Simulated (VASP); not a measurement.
Crystal: NaH.

```xyz
2
Lattice="0.0000 2.4400 2.4400 2.4400 0.0000 2.4400 2.4400 2.4400 0.0000" Properties=species:S:1:pos:R:3 pbc="T T T"
Na    0.0000    0.0000    0.0000
H     2.4400    2.4400    2.4400
```

Base run:

```yaml
Program: VASP 6.6.1
Functional: PBE
Potentials_or_basis: VASP PAW PBE potentials, release 64 (Na_pv, H)
Cutoff: 500 eV
k_mesh: 6 × 6 × 6
Occupations: gaussian, width 0.01 eV
Spin: no spin polarisation
```

Its results: band gap on the k mesh 3.76 eV (least direct gap 4.55 eV); pressure -0.7 GPa.

The run is repeated on the same cell with these changes: functional from PBE to PBE0; cutoff from 500 eV to 400 eV. What comes out?

Band gap on the k mesh 5.51 eV (least direct gap 6.42 eV); pressure -1.5 GPa.

Caveats: the PAW data sets were made with another functional, which shifts forces and pressure a little (at least some runs).

A k mesh can miss the band edges.

Wall time of the runs with 2 atoms in the input: PBE single point, 5 s; PBE0 single point, 3.4 min. They ran on one MPI rank of AMD EPYC 7R13 (Zen 3). Launch command: `mpirun -np 1 vasp_std > vasp.out`. Each time covers all that its run computed. The hosts were shared, so the times are rough.
